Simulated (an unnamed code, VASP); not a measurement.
This is a calculation of Te for the unnamed code.

input.yaml

```yaml
crystal:
  lattice:
    - [4.44693, 0.0, 0.0]
    - [-2.223465, 3.8511543489, 0.0]
    - [0.0, 0.0, 5.91492]
  atoms:
    - { symbol: Te, position: [0.731, 0.731, 0.5] }
    - { symbol: Te, position: [0.0, 0.269, 0.8333333333] }
    - { symbol: Te, position: [0.269, 0.0, 0.1666666667] }
kpoints:
  mp_grid: { grid: [7, 7, 5] }
scf:
  occupations: { method: fermi_dirac, width: 0.05 }
hamiltonian:
  xc: pbe
  pseudopotentials: { kind: all_electron, lapw: { basis_error: 0.001 } }
output:
  forces: true
  stress: true
  eigenvalues: true
  populations: true
```

Potentials or basis: all-electron LAPW, scalar-relativistic.

Run with:

```console
$ dft run input.yaml --threads 2 --pin off --max-ram 5120MiB --backend cpu --events-out ev --progress --plain --runs-dir out
```

Task: Set up the same calculation for VASP 6.6.1. Potentials there: VASP PAW PBE potentials, release 64 (Te).

Result: As run (the cutoff follows the program's own potentials):

File INCAR:

```
  PREC = Accurate
  ENCUT = 520
  EDIFF = 1E-7
  ISMEAR = -1
  SIGMA = 0.05
  LREAL = F
  LASPH = T
  NELM = 80
  ALGO = Normal
  ISIF = 2
  LWAVE = F
  LCHARG = T
  GGA = PE
  LELF = T
  LVHAR = T
  NBANDS = 16
```

The input KPOINTS:

```
Automatic mesh
0
Gamma
  7 7 5
```

Contents of POSCAR:

```
Te
1.0
    4.4469300000      0.0000000000      0.0000000000
   -2.2234650000      3.8511543489      0.0000000000
    0.0000000000      0.0000000000      5.9149200000
Te
3
Direct
    0.7310000000      0.7310000000      0.5000000000
    0.0000000000      0.2690000000      0.8333333333
    0.2690000000      0.0000000000      0.1666666667
```

Potentials or basis: VASP PAW PBE potentials, release 64 (Te).

The run is started by

```console
$ cat potpaw_PBE.64/Te/POTCAR > POTCAR
$ mpirun -np 1 vasp_std > vasp.out
```

Both were run:

|  | VASP | unnamed code | unnamed code less VASP |
| --- | --- | --- | --- |
| gap on the k mesh at the Fermi level (eV) | 0.63 | 0.63 | +0.008 |
| least direct gap on the mesh (eV) | 0.79 | 0.80 | +0.015 |
| pressure (GPa) | 1.7 | 1.7 | 0.00 |
| traceless stress, the component that is largest in VASP (GPa) | 0.35 | 0.33 | -0.022 |
| rms of the force components (eV/Å) | 0.107 | 0.098 | -0.0095 |

Atom by atom the forces differ by 0.009 eV/Å (rms over components). The unnamed code ran all-electron here, and VASP with PAW potentials.

Neither program's run includes spin-orbit coupling.

How long it took:

|  | unnamed code | VASP |
| --- | --- | --- |
| wall time | 27 s | not given |
| run on | 2 threads | 1 core |
| processor | Intel Xeon Platinum 8488C (Sapphire Rapids) | Intel Xeon Platinum 8488C (Sapphire Rapids) |
| launch command | `dft run input.yaml --threads 2 --pin off --max-ram 5120MiB --backend cpu --events-out ev --progress --plain --runs-dir out` | `mpirun -np 1 vasp_std > vasp.out` |

Each time is that of a single run on a shared host, so it is rough. A run may also have computed things that aren't shown. The unnamed code was a development build. These times show the scale of the cost.
